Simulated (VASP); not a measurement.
Wanted: the native input for a VASP 6.6.1 run.

```
Task                   : relaxation of cell and atoms
Functional             : PBE
Potentials or basis    : VASP PAW PBE potentials, release 64 (Be, Cd, S)
Cutoff                 : 600 eV
k mesh                 : 3 × 3 × 2
Occupations            : gaussian, width 0.15 eV
Spin                   : no spin polarisation
Dipole correction      : no
Further INCAR settings : ALGO = Normal; EDIFF = 1e-07; IBRION = 2; EDIFFG = -0.08; NSW = 36; ISIF = 3
```

The structure of Be2CdS3 lies in POSCAR:

```
Be2CdS3
1.0
    4.3967276400      0.0000000000      0.0000000000
   -2.1983638200      3.8076778300      0.0000000000
    0.0000000000      0.0000000000      7.9295641300
Be Cd S
2 1 3
Direct
    0.0000000000      0.0000000000      0.7878623300
    0.0000000000      0.0000000000      0.2121376700
    0.6666666700      0.3333333300      0.0000000000
    0.1939719200      0.8060280800      0.0000000000
    0.1939719200      0.3879438300      0.0000000000
    0.6120561700      0.8060280800      0.0000000000
```

The cell was generated, and may not be a known phase.

The input as run:

INCAR

```
PREC     = Accurate       # precision mode
ENCUT    = 600            # plane-wave cutoff, eV
EDIFF    = 1E-7           # SCF threshold, eV
ISMEAR   = 0              # smearing method
SIGMA    = 0.15           # smearing width, eV
LREAL    = F              # projectors in reciprocal space
LASPH    = T              # aspherical terms in the spheres
NELM     = 120            # most SCF steps
ALGO     = Normal         # electronic algorithm
ISIF     = 3              # what is computed and relaxed
LWAVE    = F              # write WAVECAR
LCHARG   = F              # write CHGCAR
GGA      = PE             # functional
IBRION   = 2              # ionic algorithm
NSW      = 36             # ionic steps
EDIFFG   = -0.08          # ionic threshold
GGA_COMPAT= F            
NELMIN   = 4
```

KPOINTS

```
regular mesh
0
Gamma
  3 3 2
```

Potentials or basis: VASP PAW PBE potentials, release 64 (Be, Cd, S).

Run with:

```bash
$ cat potpaw_PBE.64/Be/POTCAR potpaw_PBE.64/Cd/POTCAR potpaw_PBE.64/S/POTCAR > POTCAR
$ mpirun -np 1 vasp_std > vasp.out
```

It gave:

| Property | Result |
| --- | --- |
| Relaxed volume | 34.26 Å³/atom |
| Relaxed cell | a = 6.287 Å, b = 6.287 Å, c = 6.006 Å, α = 90.00°, β = 90.00°, γ = 120.00° |
| Space group after relaxing (to 0.1 Å) | P-6m2 (No. 187) |
| Energy gained by relaxing | 3321.0 meV/atom |
| Ionic steps | 16 |
| Pressure after relaxing | 0.1 GPa |
| Largest force after relaxing | 0.063 eV/Å |
| Band gap on the k mesh | 0.04 eV |

Caveat: the k points lie up to 0.52 Å⁻¹ apart in the final cell; the volume moved by over 15 % at a fixed basis, so the end points are rough; the smearing spreads over this small gap; semilocal functionals underestimate gaps, and a narrow one can read as zero; the relaxation stopped at a loose force limit of 0.08 eV/Å, so its end isn't a converged minimum.

Wall time 5.9 min on 1 thread of Intel(R) Xeon(R) Processor (Emerald Rapids), on a shared host, peak memory 0.29 GiB.
